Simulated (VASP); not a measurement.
Runs of VASP 6.6.1 on Cu2O. The structure is that of space group Pn-3m (No. 224), or close to it. The cells are those of the table. 

```csv
cell,gap on the mesh (eV),pressure (GPa)
"a = 4.298, b = 4.126 Å, 6 atoms",0.50,5.9
"a = 4.298, b = 4.212 Å, 6 atoms",0.49,3.0
"a = 4.298, b = 4.169 Å, 6 atoms",0.50,(b)
"a = 4.298, b = 4.341 Å, 6 atoms",(a),-0.5
```

Alike in all rows: task single point; level PBE; potentials or basis VASP PAW PBE potentials, release 64 (Cu, O); no spin polarisation; k mesh 8 × 8 × 8; cutoff (eV) 600; smearing gaussian 0.05 eV.

**Question.** Fill in the values left out.

**Answer.** (a) 0.45; (b) 4.5.

Caveats: semilocal functionals underestimate gaps, and a narrow one can read as zero; the cell stands under pressure (at least some runs).

A k mesh can miss the band edges.

Run times: 4 timed runs behind this (PBE single point; inputs of 6 atoms) needed 5.2 to 7.1 min of wall time each, on one MPI rank of virtual AMD Turin. Launch command: `mpirun -np 1 vasp_std > vasp.out`. The hosts were shared with other jobs, which can slow a run.
